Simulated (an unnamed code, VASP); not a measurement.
# BN in VASP and in the unnamed code

```
CELL_PARAMETERS angstrom
0.00000 1.78994 1.78994
1.78994 0.00000 1.78994
1.78994 1.78994 0.00000
ATOMIC_POSITIONS crystal
B 0.00000 0.00000 0.00000
N 0.25000 0.25000 0.25000
```

Alike in both runs: functional LDA; k mesh 8 × 8 × 8; occupations gaussian, width 0.02 eV; no spin polarisation.

The unnamed code relaxed the structure, and its values are those at the end. VASP's run is a single point on that final structure, the one shown.

|  | VASP | unnamed code |
| --- | --- | --- |
| version | VASP 6.6.1 | unnamed code |
| potentials or method | VASP PAW LDA potentials, release 64 (B, N), cutoff 600 eV | scalar-relativistic, plane waves, PAW |
| valence electrons in the cell | 8 | 8 |

```csv
,VASP,unnamed code,unnamed code less VASP
gap on the k mesh at the Fermi level (eV),4.38,4.39,+0.011
least direct gap on the mesh (eV),8.82,8.83,+0.006
pressure (GPa),1.0,0.0,-1.01
```

LDA's correlation is that of Perdew and Zunger in VASP and of Perdew and Wang (1992) in the unnamed code.

How long it took:

|  | VASP | unnamed code |
| --- | --- | --- |
| wall time | not given | 0.26 s |
| run on | 1 core | 4 threads |
| processor | Intel Xeon 8259CL | AMD EPYC 9R45 (Zen 5) |
| launch command | `mpirun -np 1 vasp_std > vasp.out` | `dft run input.yaml --threads 4 --pin off --max-ram 10240MiB --backend cpu --events-out ev --progress --plain --runs-dir out` |

Each run was timed once on a host shared with other jobs, which can slow it. The unnamed code's time covers its whole relaxation, of 2 steps. The unnamed code was a development build.
